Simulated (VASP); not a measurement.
# BN (F-43m) in VASP: single point with r2SCAN

Aim: the single point of BN with r2SCAN.

All numbers are computed with VASP 6.6.1; they aren't measurements. Logs are shortened: lines on timing, memory, paths and dates and some standing lists are left out, and cuts for length are marked.

## 1. The cell of the first run

The structure is cubic, space group F-43m (No. 216). The conventional cell has a = 3.609 Å, b = 3.609 Å, c = 3.609 Å, α = 90.00°, β = 90.00°, γ = 90.00°. Within 2.1 Å of B (site symmetry -43m) lie 4 N at 1.56 Å. N (site symmetry -43m) has 4 B at 1.56 Å within 2.1 Å.

## 2. Single point, r2SCAN

POSCAR

```
BN
1.0
    0.0000000000      1.8044187296      1.8044187296
    1.8044187296      0.0000000000      1.8044187296
    1.8044187296      1.8044187296      0.0000000000
B N
1 1
Direct
    0.0000000000      0.0000000000      0.0000000000
    0.2500000000      0.2500000000      0.2500000000
```

INCAR.step1

```
  PREC = Accurate
  ENCUT = 1460
  ISMEAR = 0
  SIGMA = 0.02
  LREAL = F
  LASPH = T
  NELM = 120
  NBANDS = 11
  GGA = PE
  ALGO = Normal
  EDIFF = 1E-5
  LWAVE = T
  LCHARG = F
  GGA_COMPAT = F
```

INCAR.step2

```
  PREC = Accurate
  ENCUT = 1460
  EDIFF = 1E-6
  ISMEAR = 0
  SIGMA = 0.02
  LREAL = F
  LASPH = T
  NELM = 120
  ALGO = Normal
  ISIF = 2
  LWAVE = F
  LCHARG = F
  METAGGA = R2SCAN
  LMIXTAU = T
  NBANDS = 11
  ISTART = 1
  GGA_COMPAT = F
```

KPOINTS

```
Automatic mesh
0
Gamma
  10 10 10
```

Potentials or basis: VASP PAW PBE potentials, release 64 (B_h, N_h).

Run with:

```
cat potpaw_PBE.64/B_h/POTCAR potpaw_PBE.64/N_h/POTCAR > POTCAR
cp INCAR.step1 INCAR
mpirun -np 1 vasp_std > vasp.out
cp INCAR.step2 INCAR
mpirun -np 1 vasp_std > vasp.out
```

OUTCAR:

```text
PREC = Accurate
   ENCUT = 1460
   EDIFF = 1E-6
   ISMEAR = 0
   LREAL = F
   LASPH = T
   NELM = 120
   ISIF = 2
   METAGGA = R2SCAN
   ISTART = 1

 ion  position               nearest neighbor table
   1  0.000  0.000  0.000-
   2  0.250  0.250  0.250-

  LATTYP: Found a face centered cubic cell.
 ALAT       =     3.6088374592

  Lattice vectors:

 A1 = (   0.0000000000,   1.8044187296,   1.8044187296)
 A2 = (   1.8044187296,   0.0000000000,   1.8044187296)
 A3 = (   1.8044187296,   1.8044187296,   0.0000000000)

Analysis of symmetry for initial positions (statically):
=====================================================================
 Subroutine PRICEL returns:
 Original cell was already a primitive cell.

 Routine SETGRP: Setting up the symmetry group for a
 face centered cubic supercell.

 Subroutine GETGRP returns: Found 24 space group operations
 (whereof 24 operations were pure point group operations)
 out of a pool of 48 trial point group operations.

The static configuration has the point symmetry T_d .

Analysis of symmetry for dynamics (positions and initial velocities):
=====================================================================
 Subroutine PRICEL returns:
 Original cell was already a primitive cell.

 Routine SETGRP: Setting up the symmetry group for a
 face centered cubic supercell.

 Subroutine GETGRP returns: Found 24 space group operations
 (whereof 24 operations were pure point group operations)
 out of a pool of 48 trial point group operations.

The dynamic configuration has the point symmetry T_d .

 Subroutine INISYM returns: Found 24 space group operations
 (whereof 24 operations are pure point group operations),
 and found     1 'primitive' translations

----------------------------------------------------------------------------------------

                                     Primitive cell

  volume of cell :      11.7501

  direct lattice vectors                    reciprocal lattice vectors
     0.000000000  1.804418730  1.804418730    -0.277097545  0.277097545  0.277097545
     1.804418730  0.000000000  1.804418730     0.277097545 -0.277097545  0.277097545
     1.804418730  1.804418730  0.000000000     0.277097545  0.277097545 -0.277097545

  length of vectors
     2.551833440  2.551833440  2.551833440     0.479947026  0.479947026  0.479947026

  position of ions in fractional coordinates (direct lattice)
     0.000000000  0.000000000  0.000000000
     0.250000000  0.250000000  0.250000000

  ion indices of the primitive-cell ions
   primitive index   ion index
                 1           1
                 2           2

----------------------------------------------------------------------------------------

 KPOINTS: Automatic mesh

Automatic generation of k-mesh.
 Grid dimensions read from file:
 generate k-points for:   10   10   10

 Generating k-lattice:

  Cartesian coordinates                     Fractional coordinates (reciprocal lattice)
    -0.027709754  0.027709754  0.027709754     0.100000000  0.000000000  0.000000000
     0.027709754 -0.027709754  0.027709754     0.000000000  0.100000000  0.000000000
     0.027709754  0.027709754 -0.027709754     0.000000000  0.000000000  0.100000000

  Length of vectors
     0.047994703  0.047994703  0.047994703

  Shift w.r.t. Gamma in fractional coordinates (k-lattice)
     0.000000000  0.000000000  0.000000000

 Subroutine IBZKPT returns following result:
 ===========================================

 Found     47 irreducible k-points:

 Following reciprocal coordinates:
            Coordinates               Weight
  0.000000  0.000000  0.000000      1.000000
  0.100000  0.000000  0.000000      8.000000
  0.200000  0.000000  0.000000      8.000000
  0.300000  0.000000  0.000000      8.000000
  0.400000  0.000000  0.000000      8.000000
  0.500000  0.000000  0.000000      4.000000
[... 16 lines left out ...]
  0.300000  0.300000  0.000000      6.000000
  0.400000  0.300000  0.000000     24.000000
 [... further k-points ...]
   k-points           NKPTS =     47   k-points in BZ     NKDIM =     47   number of bands    NBANDS=     11
   number of dos      NEDOS =    301   number of ions     NIONS =      2
   total plane-waves  NPLWV =  32768
   dimension x,y,z NGX =    32 NGY =   32 NGZ =   32
   dimension x,y,z NGXF=    64 NGYF=   64 NGZF=   64
   ions per type =               1   1
   NGX,Y,Z   is equivalent  to a cutoff of  20.85, 20.85, 20.85 a.u.
   NGXF,Y,Z  is equivalent  to a cutoff of  41.69, 41.69, 41.69 a.u.
 SYSTEM =  unknown system
   PREC   = accura    normal or accurate (medium, high low for compatibility)
   ISTART =      1    job   : 0-new  1-cont  2-samecut
   ICHARG =      0    charge: 1-file 2-atom 10-const
   ISPIN  =      1    spin polarized calculation?
   LNONCOLLINEAR =      F non collinear calculations
   LSORBIT =      F    spin-orbit coupling
   LASPH  =      T    aspherical Exc in radial PAW
   ENCUT  = 1460.0 eV 107.31 Ry   10.36 a.u.   7.95  7.95  7.95*2*pi/ulx,y,z
   NELM   =    120;   NELMIN=  2; NELMDL=  0     # of ELM steps
   EDIFF  = 0.1E-05   stopping-criterion for ELM
   LREAL  =      F    real-space projection
   EDIFFG = 0.1E-04   stopping-criterion for IOM
   NSW    =      0    number of steps for IOM
   IBRION =     -1    ionic relax: 0-MD 1-quasi-New 2-CG
   NFREE  =      0    steps in history (QN), initial steepest desc. (CG)
   ISIF   =      2    stress and relaxation
   ISYM   =      2    0-nonsym 1-usesym 2-fastsym
   POTIM  = 0.5000    time-step for ionic-motion
   TEBEG  =    0.0;   TEEND  =   0.0 temperature during run
   PSTRESS=    0.0 pullay stress
   NELECT =       8.0000    total number of electrons
   NUPDOWN=      -1.0000    fix difference up-down
   EMIN   =  10.00;   EMAX   =-10.00  energy-range for DOS
   EFERMI =   0.00;   METHOD = LEGACY
   ISMEAR =     0;   SIGMA  =   0.02  broadening in eV -4-tet -1-fermi 0-gaus
   EFERMI_NEDOS =   21; number of points for ismear=-14 and -15
   IALGO  =     38    algorithm
   IMIX   =      4    mixing-type and parameters
     AMIX     =   0.40;   BMIX     =  1.00
     AMIX_MAG =   1.60;   BMIX_MAG =  1.00
  volume/ion in A,a.u.               =       5.88        39.65
  Fermi-wavevector in a.u.,A,eV,Ry     =   1.440205  2.721592 28.221055  2.074189
  Thomas-Fermi vector in A             =   2.558975
   LORBIT       =      0    0 simple, 1 ext, 2 COOP (PROOUT), +10 PAW based schemes
   METAGGA = R2SCAN    functional components
   LHFCALC =     F    Hartree Fock is set to
   AEXX    =    0.0000 exact exchange contribution
   IVDW    =     0    specifies the selected vdW correction
   LEPSILON=     F    determine dielectric tensor
   LRPA    =     F    only Hartree local field effects (RPA)
 non-spin polarized calculation
 Gauss-broadening in eV      SIGMA  =   0.02
  energy-cutoff  :     1460.00
  volume of cell :       11.75
 maximum number of plane-waves:      1524
   NGX = 15   NGY = 15   NGZ = 15

 number of electron       8.0000000 magnetization

 Free energy of the ion-electron system (eV)
  ---------------------------------------------------
  ext. energy  EPLUGINS =         0.00000000
  ---------------------------------------------------
  free energy    TOTEN  =       -19.20397818 eV

  energy without entropy =      -19.20397818  energy(sigma->0) =      -19.20397818

 E-fermi :   9.1505     XC(G=0): -13.7837

 val. band max:        8.9947790328   @ k =   0.0000   0.0000   0.0000
 cond. band min:      13.9936638903   @ k =   0.5000   0.5000   0.0000
 fundamental gap:      4.9988848575
 Fermi energy:         9.1505209328

 k-point     1 :       0.0000    0.0000    0.0000
  band No.  band energies     occupation
      1     -12.3473      2.00000
      2       8.9948      2.00000
      3       8.9948      2.00000
      4       8.9948      2.00000
      5      18.5698      0.00000
      6      18.5698      0.00000
      7      18.5698      0.00000
      8      20.1462      0.00000
      9      35.2375      0.00000
     10      37.7607      0.00000
     11      37.7607      0.00000

 k-point     2 :       0.1000    0.0000    0.0000
  band No.  band energies     occupation
      1     -12.0948      2.00000
      2       7.6670      2.00000
      3       8.7323      2.00000
      4       8.7323      2.00000
      5      18.8617      0.00000
      6      18.9746      0.00000
      7      18.9746      0.00000
      8      20.9777      0.00000
      9      34.9388      0.00000
     10      35.2592      0.00000
     11      35.2592      0.00000

 k-point     3 :       0.2000    0.0000    0.0000
  band No.  band energies     occupation
      1     -11.3525      2.00000
      2       4.8240      2.00000
      3       8.1397      2.00000
      4       8.1397      2.00000
      5      19.2281      0.00000
      6      19.8114      0.00000
      7      19.8114      0.00000
      8      22.7672      0.00000
      9      33.7446      0.00000
     10      33.7446      0.00000
     11      34.1934      0.00000

 k-point     4 :       0.3000    0.0000    0.0000
  band No.  band energies     occupation
      1     -10.1846      2.00000
      2       1.7352      2.00000
      3       7.5368      2.00000
      4       7.5368      2.00000
      5      19.5472      0.00000
      6      20.3953      0.00000
      7      20.3953      0.00000
      8      24.3007      0.00000
      9      33.6900      0.00000
     10      34.0687      0.00000
     11      34.0687      0.00000

 k-point     5 :       0.4000    0.0000    0.0000
  band No.  band energies     occupation
      1      -8.8101      2.00000
      2      -0.9066      2.00000
      3       7.1206      2.00000
      4       7.1206      2.00000
      5      19.7708      0.00000
      6      20.5279      0.00000
      7      20.5279      0.00000
      8      25.1862      0.00000
      9      33.7565      0.00000
     10      35.9305      0.00000
     11      35.9305      0.00000
[... 211 lines left out ...]
 k-point    21 :      -0.3000    0.2000    0.0000
  band No.  band energies     occupation
      1      -8.5262      2.00000
      2       0.4853      2.00000
      3       3.8007      2.00000
      4       6.8327      2.00000
      5      19.5444      0.00000
      6      21.9260      0.00000
      7      22.3909      0.00000
      8      24.8847      0.00000
      9      32.0632      0.00000
     10      32.4749      0.00000
     11      37.4263      0.00000

 k-point    22 :      -0.2000    0.2000    0.0000
  band No.  band energies     occupation
      1      -9.7975      2.00000
      2       2.5402      2.00000
      3       4.5464      2.00000
      4       7.6485      2.00000
      5      20.3622      0.00000
      6      20.8367      0.00000
      7      21.4153      0.00000
      8      23.6899      0.00000
      9      31.2713      0.00000
     10      32.8193      0.00000
     11      37.3841      0.00000

 k-point    23 :       0.3000    0.3000    0.0000
  band No.  band energies     occupation
      1      -9.4764      2.00000
      2       3.4753      2.00000
      3       5.1800      2.00000
      4       5.1800      2.00000
      5      15.7567      0.00000
      6      20.4854      0.00000
      7      24.8829      0.00000
      8      24.8829      0.00000
      9      29.0015      0.00000
     10      38.1176      0.00000
     11      42.0605      0.00000

 k-point    24 :       0.4000    0.3000    0.0000
  band No.  band energies     occupation
      1      -8.4435      2.00000
      2       1.8593      2.00000
      3       4.2962      2.00000
      4       4.7515      2.00000
      5      15.7057      0.00000
      6      20.3307      0.00000
      7      25.6687      0.00000
      8      25.7886      0.00000
      9      30.0873      0.00000
     10      37.7991      0.00000
     11      42.2382      0.00000

 [... further k-points ...]

------------------------ aborting loop because EDIFF is reached ----------------------------------------

  FORCE on cell =-STRESS in cart. coord.  units (eV):
  Direction    XX          YY          ZZ          XY          YZ          ZX
  --------------------------------------------------------------------------------------
  -------------------------------------------------------------------------------------
  Total       -0.0126957     -0.0126957     -0.0126957     -0.0000000      0.0000000      0.0000000
  in kB       -1.7311057     -1.7311057     -1.7311057     -0.0000000      0.0000000      0.0000000
  external PRESSURE =      -1.7311057 kB  Pullay stress =       0.0000000 kB

 VOLUME and BASIS-vectors are now :
 -----------------------------------------------------------------------------
  energy-cutoff  :     1460.00
  volume of cell :       11.75
      direct lattice vectors                 reciprocal lattice vectors
     0.000000000  1.804418730  1.804418730    -0.277097545  0.277097545  0.277097545
     1.804418730  0.000000000  1.804418730     0.277097545 -0.277097545  0.277097545
     1.804418730  1.804418730  0.000000000     0.277097545  0.277097545 -0.277097545

 POSITION                                       TOTAL-FORCE (eV/Angst)
 -----------------------------------------------------------------------------------
      0.00000      0.00000      0.00000         0.000000     -0.000000      0.000000
      0.90221      0.90221      0.90221        -0.000000      0.000000     -0.000000
 -----------------------------------------------------------------------------------
    total drift:                               -0.000000     -0.000000     -0.000000

  FREE ENERGIE OF THE ION-ELECTRON SYSTEM (eV)
  ---------------------------------------------------
  free  energy   TOTEN  =       -19.2039781787 eV

  energy  without entropy=      -19.2039781787  energy(sigma->0) =      -19.20397818
```

Run time: 54 s. Hardware: 1 thread of Intel Xeon Platinum 8488C (Sapphire Rapids), shared host; peak memory 0.19 GiB.

What came out:

```yaml
Free_energy: -19.2040 eV
Pressure: -0.2 GPa
Band_gap_on_the_k_mesh: 5.00 eV (least direct gap 9.57 eV)
```

Levels at points of the mesh, in eV from the valence-band top:
```tsv
k point	band 1	band 2	band 3	band 4	band 5	band 6	band 7	band 8	band 9
(0.00, 0.00, 0.00)	-21.34	0.00	0.00	0.00	9.58	9.58	9.58	11.15	26.24
(0.50, 0.00, 0.00)	-17.02	-11.12	-2.02	-2.02	10.85	11.52	11.52	16.47	24.97
(0.50, 0.50, 0.00)	-15.60	-9.35	-5.11	-5.11	5.00	9.85	19.37	19.37	22.29
```

Caveat: the PAW data sets were made with another functional, which shifts forces and pressure a little. A k mesh can miss the band edges.
